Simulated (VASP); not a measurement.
# Hg (P6_3/mmc) in VASP: single point with LDA

Aim: the single point of Hg with LDA.

Program: VASP 6.6.1. These are calculated values, not measurements. Logs are shortened: lines on timing, memory, paths and dates and some standing lists are left out, and cuts for length are marked.

### 1 The cell of the first run

Symmetry: P6_3/mmc, No. 194, hexagonal system. Conventional cell: a = 2.992 Å, b = 2.992 Å, c = 10.070 Å, α = 90.00°, β = 90.00°, γ = 120.00°. Hg (site symmetry -3m) has 12 Hg at 2.99 to 3.05 Å within 3.9 Å. Hg (site symmetry -6m2) has 12 Hg at 2.99 to 3.05 Å within 3.9 Å.

### 2 Single point, LDA (19.51 Å³/atom)

INCAR reads:

```
SYSTEM = Hg
PREC     = Accurate       ! precision mode
ENCUT    = 550            ! plane-wave cutoff, eV
EDIFF    = 1E-6           ! SCF threshold, eV
ISMEAR   = -1             ! smearing method
SIGMA    = 0.1            ! smearing width, eV
LREAL    = .False.        ! projectors in reciprocal space
LASPH    = .True.         ! aspherical terms in the spheres
NELM     = 120            ! most SCF steps
ALGO     = Normal         ! electronic algorithm
ISIF     = 2              ! what is computed and relaxed
LWAVE    = .False.        ! write WAVECAR
LCHARG   = .True.         ! write CHGCAR
GGA      = CA             ! functional
LELF     = .True.         ! ELF
LVHAR    = .True.       
NBANDS   = 48             ! bands
GGA_COMPAT= .False.
```

KPOINTS reads:

```
Automatic mesh
0
Gamma
  13 13 4
  0 0 0
```

POSCAR reads:

```
Hg
1.0
    2.9917059447      0.0000000000      0.0000000000
   -1.4958529723      2.5908933487      0.0000000000
    0.0000000000      0.0000000000     10.0701600235
Hg
4
Direct
    0.0000000000      1.0000000000      0.0000000000
    0.0000000000      1.0000000000      0.5000000000
    0.3333333333      0.6666666667      0.2500000000
    0.6666666667      0.3333333333      0.7500000000
```

Potentials or basis: VASP PAW LDA potentials, release 64 (Hg_sv_GW).

The run is started by

```sh
cat potpaw_LDA.64/Hg_sv_GW/POTCAR > POTCAR
mpirun -np 1 vasp_std > vasp.out
```

OUTCAR:

```text
SYSTEM = Hg
   PREC = Accurate
   ENCUT = 550
   EDIFF = 1E-6
   ISMEAR = -1
   LREAL = .False.
   LASPH = .True.
   NELM = 120
   ISIF = 2
   GGA = CA

 ion  position               nearest neighbor table
   1  0.000  0.000  0.000-   3 3.05   4 3.05   3 3.05   4 3.05   4 3.05   3 3.05
   2  0.000  0.000  0.500-   3 3.05   4 3.05   3 3.05   4 3.05   4 3.05   3 3.05
   3  0.333  0.667  0.250-   1 3.05   2 3.05   1 3.05   2 3.05   1 3.05   2 3.05
   4  0.667  0.333  0.750-   1 3.05   2 3.05   1 3.05   2 3.05   1 3.05   2 3.05

  LATTYP: Found a hexagonal cell.
 ALAT       =     2.9917059447
 C/A-ratio  =     3.3660260098

  Lattice vectors:

 A1 = (   2.9917059447,   0.0000000000,   0.0000000000)
 A2 = (  -1.4958529723,   2.5908933487,   0.0000000000)
 A3 = (   0.0000000000,   0.0000000000,  10.0701600235)

Analysis of symmetry for initial positions (statically):
=====================================================================
 Subroutine PRICEL returns:
 Original cell was already a primitive cell.

 Routine SETGRP: Setting up the symmetry group for a
 hexagonal supercell.

 Subroutine GETGRP returns: Found 24 space group operations
 (whereof 12 operations were pure point group operations)
 out of a pool of 24 trial point group operations.

The static configuration has the point symmetry D_3d.
 The point group associated with its full space group is D_6h.

Analysis of symmetry for dynamics (positions and initial velocities):
=====================================================================
 Subroutine PRICEL returns:
 Original cell was already a primitive cell.

 Routine SETGRP: Setting up the symmetry group for a
 hexagonal supercell.

 Subroutine GETGRP returns: Found 24 space group operations
 (whereof 12 operations were pure point group operations)
 out of a pool of 24 trial point group operations.

The dynamic configuration has the point symmetry D_3d.
 The point group associated with its full space group is D_6h.

 Subroutine INISYM returns: Found 24 space group operations
 (whereof 12 operations are pure point group operations),
 and found     1 'primitive' translations

----------------------------------------------------------------------------------------

                                     Primitive cell

  volume of cell :      78.0557

  direct lattice vectors                    reciprocal lattice vectors
     2.991705945  0.000000000  0.000000000     0.334257450  0.192983629  0.000000000
    -1.495852972  2.590893349  0.000000000     0.000000000  0.385967257  0.000000000
     0.000000000  0.000000000 10.070160023     0.000000000  0.000000000  0.099303288

  length of vectors
     2.991705945  2.991705945 10.070160023     0.385967257  0.385967257  0.099303288

  position of ions in fractional coordinates (direct lattice)
     0.000000000  0.000000000  0.000000000
     0.000000000  0.000000000  0.500000000
     0.333333333  0.666666667  0.250000000
     0.666666667  0.333333333  0.750000000

  ion indices of the primitive-cell ions
   primitive index   ion index
                 1           1
                 2           2
                 3           3
                 4           4

----------------------------------------------------------------------------------------

 KPOINTS: Automatic mesh

Automatic generation of k-mesh.
 Grid dimensions read from file:
 generate k-points for:   13   13    4

 Generating k-lattice:

  Cartesian coordinates                     Fractional coordinates (reciprocal lattice)
     0.025712112  0.014844895  0.000000000     0.076923077  0.000000000  0.000000000
     0.000000000  0.029689789  0.000000000     0.000000000  0.076923077  0.000000000
     0.000000000  0.000000000  0.024825822     0.000000000  0.000000000  0.250000000

  Length of vectors
     0.029689789  0.029689789  0.024825822

  Shift w.r.t. Gamma in fractional coordinates (k-lattice)
     0.000000000  0.000000000  0.000000000

 Subroutine IBZKPT returns following result:
 ===========================================

 Found     63 irreducible k-points:

 Following reciprocal coordinates:
            Coordinates               Weight
  0.000000  0.000000  0.000000      1.000000
  0.076923  0.000000  0.000000      6.000000
  0.153846  0.000000  0.000000      6.000000
  0.230769  0.000000  0.000000      6.000000
  0.307692  0.000000  0.000000      6.000000
  0.384615  0.000000  0.000000      6.000000
[... 16 lines left out ...]
  0.076923  0.000000  0.250000     12.000000
  0.153846  0.000000  0.250000     12.000000
 [... further k-points ...]
   k-points           NKPTS =     63   k-points in BZ     NKDIM =     63   number of bands    NBANDS=     48
   number of dos      NEDOS =    301   number of ions     NIONS =      4
   total plane-waves  NPLWV =  46080
   dimension x,y,z NGX =    24 NGY =   24 NGZ =   80
   dimension x,y,z NGXF=    48 NGYF=   48 NGZF=  160
   ions per type =               4
   NGX,Y,Z   is equivalent  to a cutoff of  13.34, 13.34, 13.21 a.u.
   NGXF,Y,Z  is equivalent  to a cutoff of  26.67, 26.67, 26.41 a.u.
 SYSTEM =  Hg
   PREC   = accura    normal or accurate (medium, high low for compatibility)
   ISTART =      0    job   : 0-new  1-cont  2-samecut
   ICHARG =      2    charge: 1-file 2-atom 10-const
   ISPIN  =      1    spin polarized calculation?
   LNONCOLLINEAR =      F non collinear calculations
   LSORBIT =      F    spin-orbit coupling
   LASPH  =      T    aspherical Exc in radial PAW
   ENCUT  =  550.0 eV  40.42 Ry    6.36 a.u.   5.72  5.72 19.26*2*pi/ulx,y,z
   NELM   =    120;   NELMIN=  2; NELMDL= -5     # of ELM steps
   EDIFF  = 0.1E-05   stopping-criterion for ELM
   LREAL  =      F    real-space projection
   EDIFFG = 0.1E-04   stopping-criterion for IOM
   NSW    =      0    number of steps for IOM
   IBRION =     -1    ionic relax: 0-MD 1-quasi-New 2-CG
   NFREE  =      0    steps in history (QN), initial steepest desc. (CG)
   ISIF   =      2    stress and relaxation
   ISYM   =      2    0-nonsym 1-usesym 2-fastsym
   POTIM  = 0.5000    time-step for ionic-motion
   TEBEG  =    0.0;   TEEND  =   0.0 temperature during run
   PSTRESS=    0.0 pullay stress
   NELECT =      80.0000    total number of electrons
   NUPDOWN=      -1.0000    fix difference up-down
   EMIN   =  10.00;   EMAX   =-10.00  energy-range for DOS
   EFERMI =   0.00;   METHOD = LEGACY
   ISMEAR =    -1;   SIGMA  =   0.10  broadening in eV -4-tet -1-fermi 0-gaus
   EFERMI_NEDOS =   21; number of points for ismear=-14 and -15
   IALGO  =     38    algorithm
   IMIX   =      4    mixing-type and parameters
     AMIX     =   0.40;   BMIX     =  1.00
     AMIX_MAG =   1.60;   BMIX_MAG =  1.00
  volume/ion in A,a.u.               =      19.51       131.69
  Fermi-wavevector in a.u.,A,eV,Ry     =   1.650580  3.119144 37.067904  2.724414
  Thomas-Fermi vector in A             =   2.739505
   LORBIT       =      0    0 simple, 1 ext, 2 COOP (PROOUT), +10 PAW based schemes
   GGA     = CA    functional components
   LHFCALC =     F    Hartree Fock is set to
   AEXX    =    0.0000 exact exchange contribution
   IVDW    =     0    specifies the selected vdW correction
   LEPSILON=     F    determine dielectric tensor
   LRPA    =     F    only Hartree local field effects (RPA)
 non-spin polarized calculation
  energy-cutoff  :      550.00
  volume of cell :       78.06
 maximum number of plane-waves:      2307
 NGX is ok and might be reduce to    24

 number of electron      79.9999982 magnetization

 Free energy of the ion-electron system (eV)
  ---------------------------------------------------
  ext. energy  EPLUGINS =         0.00000000
  ---------------------------------------------------
  free energy    TOTEN  =        -3.51970524 eV

  energy without entropy =       -3.46667433  energy(sigma->0) =       -3.49318979

 E-fermi :   8.2414     XC(G=0): -12.8739

 val. band max:        8.2304827035   @ k =   0.4615   0.0769   0.2500
 cond. band min:       8.2583498090   @ k =   0.3846   0.2308   0.0000
 fundamental gap:      0.0278671055
 Fermi energy:         8.2414492503

 k-point     1 :       0.0000    0.0000    0.0000
  band No.  band energies     occupation
      1    -106.8270      2.00000
      2    -106.8268      2.00000
      3    -106.8177      2.00000
      4    -106.8174      2.00000
      5     -55.4780      2.00000
      6     -55.4427      2.00000
[... 40 lines left out ...]
     47      22.2471      0.00000
     48      22.2850      0.00000

 k-point     2 :       0.0769    0.0000    0.0000
  band No.  band energies     occupation
      1    -106.8269      2.00000
      2    -106.8266      2.00000
      3    -106.8175      2.00000
      4    -106.8173      2.00000
      5     -55.4765      2.00000
      6     -55.4428      2.00000
[... 40 lines left out ...]
     47      21.6537      0.00000
     48      21.7949      0.00000

 k-point     3 :       0.1538    0.0000    0.0000
  band No.  band energies     occupation
      1    -106.8264      2.00000
      2    -106.8262      2.00000
      3    -106.8171      2.00000
      4    -106.8169      2.00000
      5     -55.4723      2.00000
      6     -55.4439      2.00000
[... 40 lines left out ...]
     47      20.1512      0.00000
     48      21.4703      0.00000

 k-point     4 :       0.2308    0.0000    0.0000
  band No.  band energies     occupation
      1    -106.8257      2.00000
      2    -106.8256      2.00000
      3    -106.8165      2.00000
      4    -106.8163      2.00000
      5     -55.4662      2.00000
      6     -55.4527      2.00000
[... 958 lines left out ...]
     47      22.1787      0.00000
     48      22.3334      0.00000

 k-point    23 :       0.0769    0.0000    0.2500
  band No.  band energies     occupation
      1    -106.8268      2.00000
      2    -106.8267      2.00000
      3    -106.8175      2.00000
      4    -106.8173      2.00000
      5     -55.4737      2.00000
      6     -55.4541      2.00000
[... 40 lines left out ...]
     47      21.4184      0.00000
     48      21.6856      0.00000

 k-point    24 :       0.1538    0.0000    0.2500
  band No.  band energies     occupation
      1    -106.8264      2.00000
      2    -106.8262      2.00000
      3    -106.8170      2.00000
      4    -106.8169      2.00000
      5     -55.4700      2.00000
      6     -55.4536      2.00000
[... 40 lines left out ...]
     47      20.2822      0.00000
     48      21.4815      0.00000

 [... further k-points ...]
[... 5 lines left out ...]
  --------------------------------------------------------------------------------------
  -------------------------------------------------------------------------------------
  Total        4.8777922      4.8777922      4.6409360      0.0000000      0.0000000      0.0000000
  in kB      100.1218958    100.1218958     95.2601684      0.0000000      0.0000000      0.0000000
  external PRESSURE =      98.5013200 kB  Pullay stress =       0.0000000 kB

 VOLUME and BASIS-vectors are now :
 -----------------------------------------------------------------------------
  energy-cutoff  :      550.00
  volume of cell :       78.06
      direct lattice vectors                 reciprocal lattice vectors
     2.991705945  0.000000000  0.000000000     0.334257450  0.192983629  0.000000000
    -1.495852972  2.590893349  0.000000000     0.000000000  0.385967257  0.000000000
     0.000000000  0.000000000 10.070160023     0.000000000  0.000000000  0.099303288

 POSITION                                       TOTAL-FORCE (eV/Angst)
 -----------------------------------------------------------------------------------
      0.00000      0.00000      0.00000        -0.000000      0.000000     -0.000000
      0.00000      0.00000      5.03508        -0.000000      0.000000     -0.000000
     -0.00000      1.72726      2.51754         0.000000     -0.000000      0.000000
      1.49585      0.86363      7.55262        -0.000000      0.000000     -0.000000
 -----------------------------------------------------------------------------------
    total drift:                               -0.000000      0.000000     -0.000000

  FREE ENERGIE OF THE ION-ELECTRON SYSTEM (eV)
  ---------------------------------------------------
  free  energy   TOTEN  =        -3.5197052448 eV

  energy  without entropy=       -3.4666743324  energy(sigma->0) =       -3.49318979
```

Run time: 3 min. Hardware: 1 thread of Intel Xeon Platinum 8488C (Sapphire Rapids), shared host; peak memory 0.32 GiB.

What came out:

```yaml
Free_energy: -3.5197 eV
Pressure: 9.9 GPa
Band_gap_on_the_k_mesh: zero (bands 40 and 41 overlap by 2.05 eV)
```

Stress tensor (GPa, compression positive):
```
10.01  0.00  0.00
 0.00 10.01  0.00
 0.00  0.00  9.53
```

Caveat: the cell stands under pressure; spin-orbit coupling is left out, which moves the levels of the heavy elements.

The gap in the log of VASP goes by the Fermi energy; the results here count the filled bands.